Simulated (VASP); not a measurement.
Set up this calculation in VASP 6.6.1, as the native input.

```yaml
Task: single point
Functional: PBEsol
Potentials_or_basis: VASP PAW PBE potentials, release 64 (Re, F)
Cutoff: 520 eV
k_mesh: 8 × 8 × 8
Occupations: gaussian, width 0.05 eV
Spin: collinear spin
Starting_moments: "[1.03, 0.0, 0.0, 0.0] μB"
Dipole_correction: no
Further_INCAR_settings: ALGO = Normal; EDIFF = 1e-06; NBANDS = 26
```

The structure of ReF3 lies in POSCAR:

```
ReF3
1.0
    4.0258827995      0.0000000000      0.0000000000
    0.0000000000      4.0258827995      0.0000000000
    0.0000000000      0.0000000000      4.0258827995
Re F
1 3
Direct
    0.0000000000      0.0000000000      0.0000000000
    0.5000000000      0.0000000000      0.0000000000
    0.0000000000      0.0000000000      0.5000000000
    0.0000000000      0.5000000000      0.0000000000
```

The input as run:

INCAR

```
SYSTEM = ReF3
PREC = Accurate
ENCUT = 520
EDIFF = 1E-6
ISMEAR = 0
SIGMA = 0.05
LREAL = .FALSE.
LASPH = .TRUE.
NELM = 150
ALGO = Normal
ISIF = 2
LWAVE = .FALSE.
LCHARG = .FALSE.
ISPIN = 2
MAGMOM = 1.03 0 0 0
LORBIT = 11
LMAXMIX = 4
GGA = PS
NBANDS = 26
```

KPOINTS

```
regular mesh
0
G
  8 8 8
  0 0 0
```

Potentials or basis: VASP PAW PBE potentials, release 64 (Re, F).

Launch:

```console
$ cat potpaw_PBE.64/Re/POTCAR potpaw_PBE.64/F/POTCAR > POTCAR
$ mpirun -np 1 vasp_std > vasp.out
```

It gave:

* Pressure: 0.8 GPa
* Net moment: 1.95 μB per cell
* Site moments: Re +1.63; F +0.09 μB
* Valence electrons inside the program's atomic spheres: Re 5.62; F 6.09

Caveat: the PAW data sets were made with another functional, which shifts forces and pressure a little.

Wall time 55 s on 1 thread of Intel(R) Xeon(R) 6975P-C (Granite Rapids), with other jobs on the host, peak memory 0.23 GiB.
